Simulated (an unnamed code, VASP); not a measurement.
# Two plane-wave programs on HfPbO3

```
Hf Pb O
1.0
     4.15548    0.00000    0.00000
     0.00000    4.15548    0.00000
     0.00000    0.00000    4.15548
Hf Pb O
1 1 3
Direct
  0.50000 0.50000 0.50000
  0.00000 0.00000 0.00000
  0.00000 0.50000 0.50000
  0.50000 0.00000 0.50000
  0.50000 0.50000 0.00000
```

Alike in both runs: task relaxation of cell and atoms; functional BLYP; dispersion D3(BJ); k mesh 5 × 5 × 5; no spin polarisation.

|  | VASP | unnamed code |
| --- | --- | --- |
| version | VASP 6.6.1 | unnamed code |
| potentials or method | VASP PAW PBE potentials, release 64 (Hf_pv, Pb_d, O), cutoff 600 eV | plane waves, PAW |
| occupations | gaussian, width 0.01 eV | fixed |
| valence electrons in the cell | 42 | 58 |

The unnamed code gave:

```
relaxed volume (Å³/atom)                                                      : 14.35
relaxed length of the cell vector where the two differ most in proportion (Å) : 4.155
```

**Question.** Estimate VASP's values.

**Answer.** Relaxed volume (Å³/atom): 14.25; relaxed length of the cell vector where the two differ most in proportion (Å): 4.146.

VASP's potentials were made for PBE, not for BLYP. VASP's potentials hold 42 valence electrons a cell and the unnamed code's 58, so a difference there can come from the potentials and not from the codes. The unnamed code's warnings: relaxed geometry near dispersion switch.

Neither program's run includes spin-orbit coupling.
